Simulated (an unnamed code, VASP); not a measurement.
One calculation of Al, two programs

```
Al
1.0
     0.00000    5.49807    0.00000
    -4.76146   -2.74903    0.00000
     0.00000    0.00000   29.60106
Al
16
Cartesian
  0.0000 3.6654 16.4549
  -2.3619 2.2846 15.7530
  -4.7763 -1.8459 15.7530
  -2.3847 -0.4387 15.7530
  -0.8143 -0.4154 18.4890
  -3.1743 -1.8327 18.1511
  -0.8202 2.2515 18.4890
  -3.1269 0.9129 18.4890
  -1.5872 0.9163 20.8854
  -3.9560 -0.4764 20.7813
  -1.6089 3.6642 20.7813
  -3.9580 2.3103 20.7813
  -2.3796 2.2913 23.2299
  0.0000 3.6654 23.1440
  -2.3817 -0.4574 23.2299
  -0.0002 0.9151 23.2299
```

Alike in both runs: task single point; functional PBE; dispersion D3(BJ); k mesh 9 × 9 × 1; occupations methfessel-paxton of order 1, width 0.1 eV; no spin polarisation.

```csv
,VASP,unnamed code
version,VASP 6.6.1,unnamed code
potentials or method,"VASP PAW PBE potentials, release 64 (Al)","scalar-relativistic, plane waves, PAW"
plane-wave cutoff (eV),400,420
valence electrons in the cell,48,48
```

|  | VASP | unnamed code | unnamed code less VASP |
| --- | --- | --- | --- |
| gap on the k mesh at the Fermi level (eV) | none | none | - |
| rms of the force components (eV/Å) | 0.234 | 0.234 | -0.0001 |

Atom by atom the forces differ by 0.001 eV/Å (rms over components). A gap of «none» marks a metal or a gap that the smearing closes.

Time and hardware:

|  | VASP | unnamed code |
| --- | --- | --- |
| wall time | not given | 4.8 s |
| run on | 1 core | 2 threads |
| processor | Intel Xeon 8259CL | AMD EPYC 7R13 (Zen 3) |
| GPUs | none | 1 NVIDIA H100 GPU |
| launch command | `mpirun -np 1 vasp_std > vasp.out` | not recorded |

Each time is that of a single run on a shared host, so it is rough. A run may also have computed things that aren't shown. The unnamed code was a development build. These times show the scale of the cost.
